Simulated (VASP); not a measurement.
# Hf2ZrTe6 (P-31m) in VASP: single point with PBE

Aim: the single point of Hf2ZrTe6 with PBE.

Everything below comes from runs of VASP 6.6.1. Logs are shortened: lines on timing, memory, paths and dates and some standing lists are left out, and cuts for length are marked.

### Step 1. The cell of the first run

Symmetry: P-31m, No. 162, trigonal system. Conventional cell: a = 6.895 Å, b = 6.895 Å, c = 7.158 Å, α = 90.00°, β = 90.00°, γ = 120.00°. Within 3.8 Å of Zr (site symmetry -3m) lie 6 Te at 2.92 Å. Hf (site symmetry 32) has 6 Te at 2.90 Å within 3.8 Å. Te (site symmetry m) has 2 Hf at 2.90 Å and 1 Zr at 2.92 Å within 3.8 Å.

### Step 2. Single point, PBE, collinear spin

Contents of INCAR:

```
PREC     = Accurate       # precision mode
ENCUT    = 500            # plane-wave cutoff, eV
EDIFF    = 1E-6           # SCF threshold, eV
ISMEAR   = 0              # smearing method
SIGMA    = 0.1            # smearing width, eV
LREAL    = False          # projectors in reciprocal space
LASPH    = True           # aspherical terms in the spheres
NELM     = 200            # most SCF steps
ALGO     = Normal         # electronic algorithm
ISIF     = 2              # what is computed and relaxed
LWAVE    = False          # write WAVECAR
LCHARG   = True           # write CHGCAR
ISPIN    = 2              # spin polarisation
MAGMOM   = 1 0 0 0 0 0 0 0 0 # initial moments
LORBIT   = 11             # projections on sites
LMAXMIX  = 4              # l up to which the mixer works
GGA      = PE             # functional
LELF     = True           # ELF
LVHAR    = True         
NBANDS   = 48             # bands
GGA_COMPAT= False
```

Contents of KPOINTS:

```
regular mesh
0
Gamma
  3 3 4
```

Contents of POSCAR:

```
Hf2ZrTe6
1.0
    6.8949093000      0.0000000000      0.0000000000
   -3.4474547000      5.9711666000      0.0000000000
    0.0000000000      0.0000000000      7.1580499000
Zr Hf Te
1 2 6
Direct
    0.0000000000      0.0000000000      0.0000000000
    0.6666667000      0.3333333000      0.0000000000
    0.3333333000      0.6666667000      0.0000000000
    0.3354680000      0.3354680000      0.7516510000
    0.0000000000      0.6645320000      0.7516510000
    0.6645320000      0.0000000000      0.7516510000
    0.0000000000      0.3354680000      0.2483490000
    0.6645320000      0.6645320000      0.2483490000
    0.3354680000      0.0000000000      0.2483490000
```

Potentials or basis: VASP PAW PBE potentials, release 64 (Zr_sv, Hf_pv, Te).

On the command line:

```
> cat potpaw_PBE.64/Zr_sv/POTCAR potpaw_PBE.64/Hf_pv/POTCAR potpaw_PBE.64/Te/POTCAR > POTCAR
> mpirun -np 1 vasp_std > vasp.out
```

OUTCAR:

```text
PREC = Accurate
   ENCUT = 500
   EDIFF = 1E-6
   ISMEAR = 0
   LREAL = False
   LASPH = True
   NELM = 200
   ISIF = 2
   ISPIN = 2
   LORBIT = 11
   GGA = PE

 ion  position               nearest neighbor table
   1  0.000  0.000  0.000-   4 2.92   8 2.92   6 2.92   9 2.92   5 2.92   7 2.92
   2  0.667  0.333  0.000-   7 2.90   6 2.90   5 2.90   9 2.90   4 2.90   8 2.90
   3  0.333  0.667  0.000-   5 2.90   9 2.90   7 2.90   6 2.90   8 2.90   4 2.90
   4  0.335  0.335  0.752-   2 2.90   3 2.90   1 2.92
   5  0.000  0.665  0.752-   3 2.90   2 2.90   1 2.92
   6  0.665  0.000  0.752-   2 2.90   3 2.90   1 2.92
   7  0.000  0.335  0.248-   2 2.90   3 2.90   1 2.92
   8  0.665  0.665  0.248-   3 2.90   2 2.90   1 2.92
   9  0.335  0.000  0.248-   3 2.90   2 2.90   1 2.92

  LATTYP: Found a hexagonal cell.
 ALAT       =     6.8949093000
 C/A-ratio  =     1.0381644759

  Lattice vectors:

 A1 = (   6.8949093000,   0.0000000000,   0.0000000000)
 A2 = (  -3.4474547000,   5.9711666000,   0.0000000000)
 A3 = (   0.0000000000,   0.0000000000,   7.1580499000)

Analysis of symmetry for initial positions (statically):
=====================================================================
 Subroutine PRICEL returns:
 Original cell was already a primitive cell.

 Routine SETGRP: Setting up the symmetry group for a
 hexagonal supercell.

 Subroutine GETGRP returns: Found 12 space group operations
 (whereof 12 operations were pure point group operations)
 out of a pool of 24 trial point group operations.

The static configuration has the point symmetry D_3d.

Analysis of symmetry for dynamics (positions and initial velocities):
=====================================================================
 Subroutine PRICEL returns:
 Original cell was already a primitive cell.

 Routine SETGRP: Setting up the symmetry group for a
 hexagonal supercell.

 Subroutine GETGRP returns: Found 12 space group operations
 (whereof 12 operations were pure point group operations)
 out of a pool of 24 trial point group operations.

The dynamic configuration has the point symmetry D_3d.

Analysis of structural, dynamic, and magnetic symmetry:
=====================================================================
 Subroutine PRICEL returns:
 Original cell was already a primitive cell.

 Routine SETGRP: Setting up the symmetry group for a
 hexagonal supercell.

 Subroutine GETGRP returns: Found 12 space group operations
 (whereof 12 operations were pure point group operations)
 out of a pool of 24 trial point group operations.

The overall configuration has the point symmetry D_3d.

 Subroutine INISYM returns: Found 12 space group operations
 (whereof 12 operations are pure point group operations),
 and found     1 'primitive' translations

----------------------------------------------------------------------------------------

                                     Primitive cell

  volume of cell :     294.7016

  direct lattice vectors                    reciprocal lattice vectors
     6.894909300  0.000000000  0.000000000     0.145034540  0.083735732  0.000000000
    -3.447454700  5.971166600  0.000000000     0.000000000  0.167471462  0.000000000
     0.000000000  0.000000000  7.158049900     0.000000000  0.000000000  0.139702854

  length of vectors
     6.894909300  6.894909316  7.158049900     0.167471462  0.167471462  0.139702854

  position of ions in fractional coordinates (direct lattice)
     0.000000000  0.000000000  0.000000000
     0.666666700  0.333333300  0.000000000
     0.333333300  0.666666700  0.000000000
     0.335468000  0.335468000  0.751651000
     0.000000000  0.664532000  0.751651000
     0.664532000  0.000000000  0.751651000
     0.000000000  0.335468000  0.248349000
     0.664532000  0.664532000  0.248349000
     0.335468000  0.000000000  0.248349000

  ion indices of the primitive-cell ions
   primitive index   ion index
                 1           1
                 2           2
                 3           3
                 4           4
                 5           5
                 6           6
[... 48 lines left out ...]
   NGX,Y,Z   is equivalent  to a cutoff of  12.06, 12.06, 12.54 a.u.
   NGXF,Y,Z  is equivalent  to a cutoff of  24.11, 24.11, 25.08 a.u.
 SYSTEM =  unknown system
   PREC   = accura    normal or accurate (medium, high low for compatibility)
   ISTART =      0    job   : 0-new  1-cont  2-samecut
   ICHARG =      2    charge: 1-file 2-atom 10-const
   ISPIN  =      2    spin polarized calculation?
   LNONCOLLINEAR =      F non collinear calculations
   LSORBIT =      F    spin-orbit coupling
   LASPH  =      T    aspherical Exc in radial PAW
   ENCUT  =  500.0 eV  36.75 Ry    6.06 a.u.  12.57 12.57 13.05*2*pi/ulx,y,z
   NELM   =    200;   NELMIN=  2; NELMDL= -5     # of ELM steps
   EDIFF  = 0.1E-05   stopping-criterion for ELM
   LREAL  =      F    real-space projection
   EDIFFG = 0.1E-04   stopping-criterion for IOM
   NSW    =      0    number of steps for IOM
   IBRION =     -1    ionic relax: 0-MD 1-quasi-New 2-CG
   NFREE  =      0    steps in history (QN), initial steepest desc. (CG)
   ISIF   =      2    stress and relaxation
   ISYM   =      2    0-nonsym 1-usesym 2-fastsym
   POTIM  = 0.5000    time-step for ionic-motion
   TEBEG  =    0.0;   TEEND  =   0.0 temperature during run
   PSTRESS=    0.0 pullay stress
   NELECT =      68.0000    total number of electrons
   NUPDOWN=      -1.0000    fix difference up-down
   EMIN   =  10.00;   EMAX   =-10.00  energy-range for DOS
   EFERMI =   0.00;   METHOD = LEGACY
   ISMEAR =     0;   SIGMA  =   0.10  broadening in eV -4-tet -1-fermi 0-gaus
   EFERMI_NEDOS =   21; number of points for ismear=-14 and -15
   IALGO  =     38    algorithm
   IMIX   =      4    mixing-type and parameters
     AMIX     =   0.40;   BMIX     =  1.00
     AMIX_MAG =   1.60;   BMIX_MAG =  1.00
  volume/ion in A,a.u.               =      32.74       220.97
  Fermi-wavevector in a.u.,A,eV,Ry     =   1.004115  1.897503 13.718044  1.008248
  Thomas-Fermi vector in A             =   2.136711
   LORBIT       =     11    0 simple, 1 ext, 2 COOP (PROOUT), +10 PAW based schemes
   GGA     = PE    functional components
   LHFCALC =     F    Hartree Fock is set to
   AEXX    =    0.0000 exact exchange contribution
   IVDW    =     0    specifies the selected vdW correction
   LEPSILON=     F    determine dielectric tensor
   LRPA    =     F    only Hartree local field effects (RPA)
 spin polarized calculation
 Gauss-broadening in eV      SIGMA  =   0.10
  energy-cutoff  :      500.00
  volume of cell :      294.70
 maximum number of plane-waves:      7520
 NGX is ok and might be reduce to    50
   NGX = 25   NGY = 25   NGZ = 27

 number of electron      67.9999998 magnetization      -0.0087125

 number of electron      67.9999998 magnetization       0.0005628

 Free energy of the ion-electron system (eV)
  ---------------------------------------------------
  ext. energy  EPLUGINS =         0.00000000
  ---------------------------------------------------
  free energy    TOTEN  =       -54.88722344 eV

  energy without entropy =      -54.86604633  energy(sigma->0) =      -54.87663488

 E-fermi :   5.0824     XC(G=0):  -9.1074

 val. band max:        5.0692139507   @ k =  -0.3333  -0.3333   0.2500
 cond. band min:       5.1651309408   @ k =   0.3333   0.3333   0.0000
 fundamental gap:      0.0959169900
 Fermi energy:         5.0823545131

 spin component 1

 k-point     1 :       0.0000    0.0000    0.0000
  band No.  band energies     occupation
      1     -44.7286      1.00000
      2     -26.6206      1.00000
      3     -26.6206      1.00000
      4     -26.5914      1.00000
      5     -26.5914      1.00000
      6     -26.5550      1.00000
[... 479 lines left out ...]
     45       8.4456      0.00000
     46       8.7758      0.00000
 Fermi energy:         5.0823545131

 spin component 2

 k-point     1 :       0.0000    0.0000    0.0000
  band No.  band energies     occupation
      1     -44.7286      1.00000
      2     -26.6206      1.00000
      3     -26.6206      1.00000
      4     -26.5914      1.00000
      5     -26.5914      1.00000
      6     -26.5549      1.00000
[... 479 lines left out ...]
     45       8.4457      0.00000
     46       8.7770      0.00000
 [bands above 46 left out]

------------------------ aborting loop because EDIFF is reached ----------------------------------------

  FORCE on cell =-STRESS in cart. coord.  units (eV):
  Direction    XX          YY          ZZ          XY          YZ          ZX
  --------------------------------------------------------------------------------------
  -------------------------------------------------------------------------------------
  Total       -1.3711064     -1.3711064      0.4363439      0.0000000      0.0000000      0.0000000
  in kB       -7.4541698     -7.4541697      2.3722315      0.0000001      0.0000000      0.0000000
  external PRESSURE =      -4.1787027 kB  Pullay stress =       0.0000000 kB

 VOLUME and BASIS-vectors are now :
 -----------------------------------------------------------------------------
  energy-cutoff  :      500.00
  volume of cell :      294.70
      direct lattice vectors                 reciprocal lattice vectors
     6.894909300  0.000000000  0.000000000     0.145034540  0.083735732  0.000000000
    -3.447454700  5.971166600  0.000000000     0.000000000  0.167471462  0.000000000
     0.000000000  0.000000000  7.158049900     0.000000000  0.000000000  0.139702854

 POSITION                                       TOTAL-FORCE (eV/Angst)
 -----------------------------------------------------------------------------------
      0.00000      0.00000      0.00000         0.000000     -0.000000     -0.000000
      3.44745      1.99039      0.00000         0.000000     -0.000000     -0.000000
     -0.00000      3.98078      0.00000         0.000000      0.000000     -0.000000
      1.15651      2.00314      5.38036         0.019981      0.034608     -0.032597
     -2.29094      3.96803      5.38036         0.019981     -0.034608     -0.032597
      4.58189      0.00000      5.38036        -0.039961     -0.000000     -0.032597
     -1.15651      2.00314      1.77769        -0.019981      0.034608      0.032597
      2.29094      3.96803      1.77769        -0.019981     -0.034608      0.032597
      2.31302      0.00000      1.77769         0.039961      0.000000      0.032597
 -----------------------------------------------------------------------------------
    total drift:                               -0.000000      0.000000      0.000000

  FREE ENERGIE OF THE ION-ELECTRON SYSTEM (eV)
  ---------------------------------------------------
  free  energy   TOTEN  =       -54.8872234414 eV

  energy  without entropy=      -54.8660463260  energy(sigma->0) =      -54.87663488

 total charge

# of ion       s       p       d       tot
------------------------------------------
    1        2.159   5.985   1.505   9.649
    2        0.301   6.387   1.436   8.125
    3        0.301   6.387   1.436   8.125
    4        1.374   2.029   0.031   3.434
    5        1.374   2.029   0.031   3.434
    6        1.374   2.029   0.031   3.434
    7        1.374   2.029   0.031   3.434
    8        1.374   2.029   0.031   3.434
    9        1.374   2.029   0.031   3.434
--------------------------------------------------
tot         11.006  30.936   4.562  46.504

 magnetization (x)

# of ion       s       p       d       tot
------------------------------------------
    1       -0.000   0.000   0.000   0.000
    2        0.000  -0.000   0.000   0.000
    3        0.000  -0.000   0.000   0.000
    4       -0.000  -0.000   0.000  -0.000
    5       -0.000  -0.000   0.000  -0.000
    6       -0.000  -0.000   0.000  -0.000
    7       -0.000  -0.000   0.000  -0.000
    8       -0.000  -0.000   0.000  -0.000
    9       -0.000  -0.000   0.000  -0.000
--------------------------------------------------
tot         -0.000  -0.000   0.000   0.000
```

Run time: 15 min. Hardware: 1 thread of Intel Xeon 8259CL, shared host; peak memory 0.57 GiB.

Results:

* Free energy: -54.8872 eV
* Pressure: -0.4 GPa
* Largest force: 0.052 eV/Å
* Band gap on the k mesh: zero (filled and empty bands overlap)
* Net moment: 0.00 μB per cell
* Valence electrons inside the program's atomic spheres: Zr 9.65; Hf 8.12; Te 3.43

Forces on the atoms (eV/Å):
```
Zr   0.000  0.000  0.000
Hf   0.000  0.000  0.000
Hf   0.000  0.000  0.000
Te   0.020  0.035 -0.033
Te   0.020 -0.035 -0.033
Te  -0.040  0.000 -0.033
Te  -0.020  0.035  0.033
Te  -0.020 -0.035  0.033
Te   0.040  0.000  0.033
```

Caveat: spin-orbit coupling is left out, which moves the levels of the heavy elements; this functional lacks dispersion, which binds layers or chains, so the pressure and a relaxed spacing across them are unreliable.

The gap in the log of VASP goes by the Fermi energy; the results here count the filled bands.